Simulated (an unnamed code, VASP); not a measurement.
# One calculation of PbO2, two programs

```
Pb O
1.0
     3.37119    0.00000    0.00000
    -1.68559    2.91954    0.00000
     0.00000    0.00000    4.82725
Pb O
1 2
Cartesian
  0.0000 0.0000 0.0000
  1.6856 0.9732 3.7744
  0.0000 1.9464 1.0528
```

Alike in both runs: functional PBEsol; k mesh 12 × 12 × 6; occupations gaussian, width 0.02 eV; no spin polarisation.

The unnamed code relaxed the structure, and its values are those at the end. VASP's run is a single point on that final structure, the one shown.

```csv
,VASP,unnamed code
version,VASP 6.6.1,unnamed code
potentials or method,"VASP PAW PBE potentials, release 64 (Pb_d, O)","scalar-relativistic, plane waves, PAW"
plane-wave cutoff (eV),520,420
valence electrons in the cell,26,26
```

```csv
,VASP,unnamed code,unnamed code less VASP
gap on the k mesh at the Fermi level (eV),0.69,0.71,+0.021
least direct gap on the mesh (eV),0.86,0.88,+0.021
pressure (GPa),0.3,0.0,-0.29
rms of the force components (eV/Å),0.014,0.002,-0.0125
```

VASP's potentials were made for PBE, not for PBEsol.

Spin-orbit coupling is off throughout.

Time and hardware:

|  | unnamed code | VASP |
| --- | --- | --- |
| wall time | 23 s | not given |
| run on | 1 thread | 1 core |
| processor | Intel Xeon at 2.5 GHz (Skylake/Cascade Lake) | AMD EPYC 7R32 (Zen 2) |
| launch command | `dft run input.yaml --threads 1 --pin off --max-ram 2560MiB --backend cpu --events-out ev --progress --plain --runs-dir out` | `mpirun -np 1 vasp_std > vasp.out` |

Each time is that of a single run on a host shared with other jobs, which can slow it. The unnamed code's time covers its whole relaxation, of 2 steps. The unnamed code was a development build. These times show the scale of the cost.
